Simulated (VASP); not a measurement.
# MnS (F-43m) in VASP: a series of runs

MnS is run at these levels: PBE; tasks: single point.

Everything below comes from runs of VASP 6.6.1. Logs are shortened: lines on timing, memory, paths and dates and some standing lists are left out, and cuts for length are marked.

## (1) The cell of the first run

It takes space group F-43m (No. 216, cubic). Conventional cell: a = 4.910 Å, b = 4.910 Å, c = 4.910 Å, α = 90.00°, β = 90.00°, γ = 90.00°. Within 2.8 Å of Mn (site symmetry -43m) lie 4 S at 2.13 Å. Within 2.8 Å of S (site symmetry -43m) lie 4 Mn at 2.13 Å.

## (2) Single point, PBE (14.80 Å³/atom)

Contents of INCAR:

```
PREC = Accurate ; ENCUT = 520
EDIFF = 1E-6 ; ISMEAR = 0
SIGMA = 0.05 ; LREAL = F
LASPH = T ; NELM = 80
ALGO = Normal ; ISIF = 2
LWAVE = F ; LCHARG = F
GGA = PE ; NBANDS = 16
```

Contents of KPOINTS:

```
Automatic mesh
0
Gamma
  10 10 10
```

Contents of POSCAR:

```
MnS
1.0
    0.0000000000      2.4551172384      2.4551172384
    2.4551172384      0.0000000000      2.4551172384
    2.4551172384      2.4551172384      0.0000000000
Mn S
1 1
Direct
    0.0000000000      0.0000000000      0.0000000000
    0.2500000000      0.2500000000      0.2500000000
```

Potentials or basis: VASP PAW PBE potentials, release 64 (Mn_pv, S).

The run is started by

```bash
$ cat potpaw_PBE.64/Mn_pv/POTCAR potpaw_PBE.64/S/POTCAR > POTCAR
$ mpirun -np 1 vasp_std > vasp.out
```

OUTCAR:

```text
PREC = Accurate
   ENCUT = 520
   EDIFF = 1E-6
   ISMEAR = 0
   LREAL = F
   LASPH = T
   NELM = 80
   ISIF = 2
   GGA = PE

 ion  position               nearest neighbor table
   1  0.000  0.000  0.000-   2 2.13   2 2.13   2 2.13   2 2.13
   2  0.250  0.250  0.250-   1 2.13   1 2.13   1 2.13   1 2.13

  LATTYP: Found a face centered cubic cell.
 ALAT       =     4.9102344768

  Lattice vectors:

 A1 = (   0.0000000000,   2.4551172384,   2.4551172384)
 A2 = (   2.4551172384,   0.0000000000,   2.4551172384)
 A3 = (   2.4551172384,   2.4551172384,   0.0000000000)

Analysis of symmetry for initial positions (statically):
=====================================================================
 Subroutine PRICEL returns:
 Original cell was already a primitive cell.

 Routine SETGRP: Setting up the symmetry group for a
 face centered cubic supercell.

 Subroutine GETGRP returns: Found 24 space group operations
 (whereof 24 operations were pure point group operations)
 out of a pool of 48 trial point group operations.

The static configuration has the point symmetry T_d .

Analysis of symmetry for dynamics (positions and initial velocities):
=====================================================================
 Subroutine PRICEL returns:
 Original cell was already a primitive cell.

 Routine SETGRP: Setting up the symmetry group for a
 face centered cubic supercell.

 Subroutine GETGRP returns: Found 24 space group operations
 (whereof 24 operations were pure point group operations)
 out of a pool of 48 trial point group operations.

The dynamic configuration has the point symmetry T_d .

 Subroutine INISYM returns: Found 24 space group operations
 (whereof 24 operations are pure point group operations),
 and found     1 'primitive' translations

----------------------------------------------------------------------------------------

                                     Primitive cell

  volume of cell :      29.5969

  direct lattice vectors                    reciprocal lattice vectors
     0.000000000  2.455117238  2.455117238    -0.203656262  0.203656262  0.203656262
     2.455117238  0.000000000  2.455117238     0.203656262 -0.203656262  0.203656262
     2.455117238  2.455117238  0.000000000     0.203656262  0.203656262 -0.203656262

  length of vectors
     3.472060096  3.472060096  3.472060096     0.352742993  0.352742993  0.352742993

  position of ions in fractional coordinates (direct lattice)
     0.000000000  0.000000000  0.000000000
     0.250000000  0.250000000  0.250000000

  ion indices of the primitive-cell ions
   primitive index   ion index
                 1           1
                 2           2

----------------------------------------------------------------------------------------

 KPOINTS: Automatic mesh

Automatic generation of k-mesh.
 Grid dimensions read from file:
 generate k-points for:   10   10   10

 Generating k-lattice:

  Cartesian coordinates                     Fractional coordinates (reciprocal lattice)
    -0.020365626  0.020365626  0.020365626     0.100000000  0.000000000  0.000000000
     0.020365626 -0.020365626  0.020365626     0.000000000  0.100000000  0.000000000
     0.020365626  0.020365626 -0.020365626     0.000000000  0.000000000  0.100000000

  Length of vectors
     0.035274299  0.035274299  0.035274299

  Shift w.r.t. Gamma in fractional coordinates (k-lattice)
     0.000000000  0.000000000  0.000000000

 Subroutine IBZKPT returns following result:
 ===========================================

 Found     47 irreducible k-points:

 Following reciprocal coordinates:
            Coordinates               Weight
  0.000000  0.000000  0.000000      1.000000
  0.100000  0.000000  0.000000      8.000000
  0.200000  0.000000  0.000000      8.000000
  0.300000  0.000000  0.000000      8.000000
  0.400000  0.000000  0.000000      8.000000
  0.500000  0.000000  0.000000      4.000000
[... 16 lines left out ...]
  0.300000  0.300000  0.000000      6.000000
  0.400000  0.300000  0.000000     24.000000
 [... further k-points ...]
   k-points           NKPTS =     47   k-points in BZ     NKDIM =     47   number of bands    NBANDS=     16
   number of dos      NEDOS =    301   number of ions     NIONS =      2
   total plane-waves  NPLWV =  21952
   dimension x,y,z NGX =    28 NGY =   28 NGZ =   28
   dimension x,y,z NGXF=    56 NGYF=   56 NGZF=   56
   ions per type =               1   1
   NGX,Y,Z   is equivalent  to a cutoff of  13.41, 13.41, 13.41 a.u.
   NGXF,Y,Z  is equivalent  to a cutoff of  26.81, 26.81, 26.81 a.u.
 SYSTEM =  unknown system
   PREC   = accura    normal or accurate (medium, high low for compatibility)
   ISTART =      0    job   : 0-new  1-cont  2-samecut
   ICHARG =      2    charge: 1-file 2-atom 10-const
   ISPIN  =      1    spin polarized calculation?
   LNONCOLLINEAR =      F non collinear calculations
   LSORBIT =      F    spin-orbit coupling
   LASPH  =      T    aspherical Exc in radial PAW
   ENCUT  =  520.0 eV  38.22 Ry    6.18 a.u.   6.46  6.46  6.46*2*pi/ulx,y,z
   NELM   =     80;   NELMIN=  2; NELMDL= -5     # of ELM steps
   EDIFF  = 0.1E-05   stopping-criterion for ELM
   LREAL  =      F    real-space projection
   EDIFFG = 0.1E-04   stopping-criterion for IOM
   NSW    =      0    number of steps for IOM
   IBRION =     -1    ionic relax: 0-MD 1-quasi-New 2-CG
   NFREE  =      0    steps in history (QN), initial steepest desc. (CG)
   ISIF   =      2    stress and relaxation
   ISYM   =      2    0-nonsym 1-usesym 2-fastsym
   POTIM  = 0.5000    time-step for ionic-motion
   TEBEG  =    0.0;   TEEND  =   0.0 temperature during run
   PSTRESS=    0.0 pullay stress
   NELECT =      19.0000    total number of electrons
   NUPDOWN=      -1.0000    fix difference up-down
   EMIN   =  10.00;   EMAX   =-10.00  energy-range for DOS
   EFERMI =   0.00;   METHOD = LEGACY
   ISMEAR =     0;   SIGMA  =   0.05  broadening in eV -4-tet -1-fermi 0-gaus
   EFERMI_NEDOS =   21; number of points for ismear=-14 and -15
   IALGO  =     38    algorithm
   IMIX   =      4    mixing-type and parameters
     AMIX     =   0.40;   BMIX     =  1.00
     AMIX_MAG =   1.60;   BMIX_MAG =  1.00
  volume/ion in A,a.u.               =      14.80        99.86
  Fermi-wavevector in a.u.,A,eV,Ry     =   1.412246  2.668759 27.136001  1.994440
  Thomas-Fermi vector in A             =   2.534015
   LORBIT       =      0    0 simple, 1 ext, 2 COOP (PROOUT), +10 PAW based schemes
   GGA     = PE    functional components
   LHFCALC =     F    Hartree Fock is set to
   AEXX    =    0.0000 exact exchange contribution
   IVDW    =     0    specifies the selected vdW correction
   LEPSILON=     F    determine dielectric tensor
   LRPA    =     F    only Hartree local field effects (RPA)
 non-spin polarized calculation
 Gauss-broadening in eV      SIGMA  =   0.05
  energy-cutoff  :      520.00
  volume of cell :       29.60
 maximum number of plane-waves:       821
 NGX is ok and might be reduce to    28
   NGX = 13   NGY = 13   NGZ = 13

 number of electron      18.9999991 magnetization

 Free energy of the ion-electron system (eV)
  ---------------------------------------------------
  ext. energy  EPLUGINS =         0.00000000
  ---------------------------------------------------
  free energy    TOTEN  =       -13.65353670 eV

  energy without entropy =      -13.64916500  energy(sigma->0) =      -13.65135085

 E-fermi :   7.6566     XC(G=0): -11.3538

 val. band max:        7.6504469680   @ k =  -0.4000   0.4000   0.2000
 cond. band min:       7.6599887934   @ k =   0.5000   0.3000   0.1000
 fundamental gap:      0.0095418254
 Fermi energy:         7.6565583534

 k-point     1 :       0.0000    0.0000    0.0000
  band No.  band energies     occupation
      1     -39.9992      2.00000
      2     -39.9992      2.00000
      3     -39.9992      2.00000
      4      -7.7319      2.00000
      5       2.9149      2.00000
      6       2.9149      2.00000
[... 8 lines left out ...]
     15      15.7032      0.00000
     16      15.7032      0.00000

 k-point     2 :       0.1000    0.0000    0.0000
  band No.  band energies     occupation
      1     -40.0019      2.00000
      2     -39.9996      2.00000
      3     -39.9996      2.00000
      4      -7.6237      2.00000
      5       2.7095      2.00000
      6       2.9517      2.00000
[... 8 lines left out ...]
     15      15.9283      0.00000
     16      15.9283      0.00000

 k-point     3 :       0.2000    0.0000    0.0000
  band No.  band energies     occupation
      1     -40.0092      2.00000
      2     -40.0007      2.00000
      3     -40.0007      2.00000
      4      -7.3249      2.00000
      5       2.2039      2.00000
      6       3.0414      2.00000
[... 8 lines left out ...]
     15      16.3701      0.00000
     16      16.3701      0.00000

 k-point     4 :       0.3000    0.0000    0.0000
  band No.  band energies     occupation
      1     -40.0181      2.00000
      2     -40.0021      2.00000
      3     -40.0021      2.00000
      4      -6.9178      2.00000
      5       1.6124      2.00000
      6       3.1350      2.00000
[... 8 lines left out ...]
     15      16.5552      0.00000
     16      16.5552      0.00000
[... 324 lines left out ...]
 k-point    22 :      -0.2000    0.2000    0.0000
  band No.  band energies     occupation
      1     -40.0171      2.00000
      2     -40.0072      2.00000
      3     -40.0021      2.00000
      4      -6.7813      2.00000
      5       1.7432      2.00000
      6       2.8214      2.00000
[... 8 lines left out ...]
     15      16.4391      0.00000
     16      16.8920      0.00000

 k-point    23 :       0.3000    0.3000    0.0000
  band No.  band energies     occupation
      1     -40.0180      2.00000
      2     -40.0062      2.00000
      3     -40.0062      2.00000
      4      -6.6466      2.00000
      5       1.4731      2.00000
      6       3.2858      2.00000
[... 8 lines left out ...]
     15      18.9741      0.00000
     16      19.1173      0.00000

 k-point    24 :       0.4000    0.3000    0.0000
  band No.  band energies     occupation
      1     -40.0221      2.00000
      2     -40.0083      2.00000
      3     -40.0075      2.00000
      4      -6.3568      2.00000
      5       1.2608      2.00000
      6       3.2693      2.00000
[... 8 lines left out ...]
     15      18.8405      0.00000
     16      19.3345      0.00000

 [... further k-points ...]

------------------------ aborting loop because EDIFF is reached ----------------------------------------

  FORCE on cell =-STRESS in cart. coord.  units (eV):
  Direction    XX          YY          ZZ          XY          YZ          ZX
  --------------------------------------------------------------------------------------
  -------------------------------------------------------------------------------------
  Total        1.1590949      1.1590949      1.1590949     -0.0000000      0.0000000      0.0000000
  in kB       62.7455425     62.7455425     62.7455425     -0.0000000      0.0000000      0.0000000
  external PRESSURE =      62.7455425 kB  Pullay stress =       0.0000000 kB

 VOLUME and BASIS-vectors are now :
 -----------------------------------------------------------------------------
  energy-cutoff  :      520.00
  volume of cell :       29.60
      direct lattice vectors                 reciprocal lattice vectors
     0.000000000  2.455117238  2.455117238    -0.203656262  0.203656262  0.203656262
     2.455117238  0.000000000  2.455117238     0.203656262 -0.203656262  0.203656262
     2.455117238  2.455117238  0.000000000     0.203656262  0.203656262 -0.203656262

 POSITION                                       TOTAL-FORCE (eV/Angst)
 -----------------------------------------------------------------------------------
      0.00000      0.00000      0.00000         0.000000      0.000000      0.000000
      1.22756      1.22756      1.22756        -0.000000     -0.000000     -0.000000
 -----------------------------------------------------------------------------------
    total drift:                                0.000001      0.000001      0.000001

  FREE ENERGIE OF THE ION-ELECTRON SYSTEM (eV)
  ---------------------------------------------------
  free  energy   TOTEN  =       -13.6535366950 eV

  energy  without entropy=      -13.6491650028  energy(sigma->0) =      -13.65135085
```

Wall time 22 s (1 thread of Intel Xeon Platinum 8259CL at 2.50GHz (Skylake/Cascade Lake), shared host); peak memory 0.16 GiB.

What came out:

| Item | Value |
| --- | --- |
| Free energy | -13.6535 eV |
| Pressure | 6.3 GPa |
| Band gap on the k mesh | zero (an odd number of electrons rules out a gap without spin polarisation) |

Levels at points of the mesh, in eV from the Fermi level:
| k point | band 6 | band 7 | band 8 | band 9 | band 10 | band 11 | band 12 | band 13 |
| --- | --- | --- | --- | --- | --- | --- | --- | --- |
| (0.00, 0.00, 0.00) | -4.74 | -4.74 | -0.75 | -0.75 | 3.86 | 3.86 | 3.86 | 3.97 |
| (0.50, 0.00, 0.00) | -4.45 | -4.45 | -0.48 | -0.48 | -0.27 | 2.04 | 2.04 | 5.64 |
| (0.50, 0.50, 0.00) | -4.05 | -4.05 | -1.74 | -0.13 | -0.05 | 0.32 | 0.32 | 5.70 |

Caveat: the cell stands under pressure; the run has no spin polarisation; semilocal functionals often make such compounds metallic where correlation or magnetic order opens a gap, which also shifts bond lengths. With open d or f shells a metallic result of PBE can be an artefact of self-interaction; +U or a hybrid may open a gap.

(Continued in part 2 of 2.)
